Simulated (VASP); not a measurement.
## AgBiTeSe: single point with PBEsol

Crystal: AgBiTeSe.

```xyz
4
Lattice="4.2022 -0.0140 -0.0140 -0.0140 4.2022 -0.0140 -0.0210 -0.0210 6.2923" Properties=species:S:1:pos:R:3 pbc="T T T"
Ag    0.0000    0.0000    0.0000
Bi    2.0836    2.0836    3.1321
Te    2.0941    2.0941   -0.0140
Se   -0.0105   -0.0105    3.1461
```

```yaml
Program: VASP 6.6.1
Task: single point
Functional: PBEsol
Potentials_or_basis: VASP PAW PBE potentials, release 64 (Ag, Bi_d, Te, Se)
Cutoff: 520 eV
k_mesh: 6 × 6 × 4
Occupations: fermi-dirac, width 0.05 eV
Spin: no spin polarisation
Dipole_correction: no
Further_INCAR_settings: ALGO = Normal; EDIFF = 1e-06; NBANDS = 27
```

```
Pressure               : -3.3 GPa
Band gap on the k mesh : zero (band 19 reaches 5.97 eV, above the bottom of band 20 at 5.36 eV)
```

Stress tensor (GPa, compression positive):
```
-4.11  0.33  0.08
 0.33 -4.11  0.08
 0.08  0.08 -1.59
```

Levels at points of the mesh, in eV from the Fermi level:
```csv
k point,band 15,band 16,band 17,band 18,band 19,band 20,band 21,band 22,band 23,band 24
"(0.00, 0.00, 0.00)",-3.58,-3.46,-1.32,-1.00,-0.96,0.96,3.53,3.70,3.87,4.08
"(0.50, 0.00, 0.00)",-2.82,-2.73,-2.11,-1.42,-0.44,-0.35,1.41,4.04,4.38,4.98
"(0.50, 0.50, 0.00)",-3.50,-3.21,-2.82,-2.82,-2.33,0.13,3.73,3.77,4.60,4.92
"(0.00, 0.00, 0.50)",-3.17,-2.13,-1.68,-1.23,-1.18,0.13,3.11,3.48,3.65,3.65
"(0.50, 0.00, 0.50)",-1.98,-1.67,-0.78,-0.41,-0.39,-0.31,-0.09,0.85,3.66,3.80
"(0.50, 0.50, 0.50)",-3.30,-3.24,-3.23,-2.32,-0.76,0.29,2.12,4.46,4.55,5.19
```

Wall time 40 s on 1 thread of Intel(R) Xeon(R) 6975P-C (Granite Rapids), on a shared host, peak memory 0.32 GiB.

Caveat: the PAW data sets were made with another functional, which shifts forces and pressure a little; spin-orbit coupling is left out, which moves the levels of the heavy elements.
